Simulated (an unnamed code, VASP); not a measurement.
# MnO2: VASP beside the unnamed code

```xyz
3
Lattice="2.8180 0.0000 0.0000 -1.4090 2.4404 0.0000 0.0000 0.0000 4.5392" Properties=species:S:1:pos:R:3 pbc="T T T"
Mn    0.0000    0.0000    2.2696
O     0.0000    1.6270    3.2060
O     1.4090    0.8135    1.3332
```

Change from the starting cell: volume scaled by 0.96.

Alike in both runs: task single point; functional LDA; k mesh 11 × 11 × 6; occupations fermi-dirac, width 0.05 eV; collinear spin.

|  | VASP | unnamed code |
| --- | --- | --- |
| version | VASP 6.6.1 | unnamed code |
| potentials or method | VASP PAW LDA potentials, release 64 (Mn_pv, O), cutoff 520 eV | all-electron LAPW, scalar-relativistic |

The unnamed code gave:

```
gap on the k mesh at the Fermi level (eV)                     : 0.29
least direct gap on the mesh (eV)                             : 0.32
pressure (GPa)                                                : -0.2
traceless stress, the component that is largest in VASP (GPa) : 0.04
rms of the force components (eV/Å)                            : 0.036
net moment per atom (μB)                                      : 1.00
size of the moment on the site where the two differ most (μB) : 2.65
```

Which values does VASP return?

gap on the k mesh at the Fermi level (eV): 0.15; least direct gap on the mesh (eV): 0.18; pressure (GPa): 0.4; traceless stress, the component that is largest in VASP (GPa): -0.34; rms of the force components (eV/Å): 0.075; net moment per atom (μB): 1.00; size of the moment on the site where the two differ most (μB): 2.74.

LDA's correlation is that of Perdew and Zunger in VASP and of Perdew and Wang (1992) in the unnamed code. Site moments also hang on the region over which each program counts them. Atom by atom the forces differ by 0.039 eV/Å (rms over components). The unnamed code ran all-electron here, and VASP with PAW potentials.

Time and hardware:

- unnamed code: 16 s of wall time on 4 threads of an Arm Neoverse V2, started by `dft run input.yaml --threads 4 --pin off --max-ram 12288MiB --backend cpu --events-out ev --progress --plain --runs-dir out`.

Each run was timed once on a host shared with other jobs, which can slow it. A run may also have computed things that aren't shown. The unnamed code was a development build. These times show the scale of the cost.
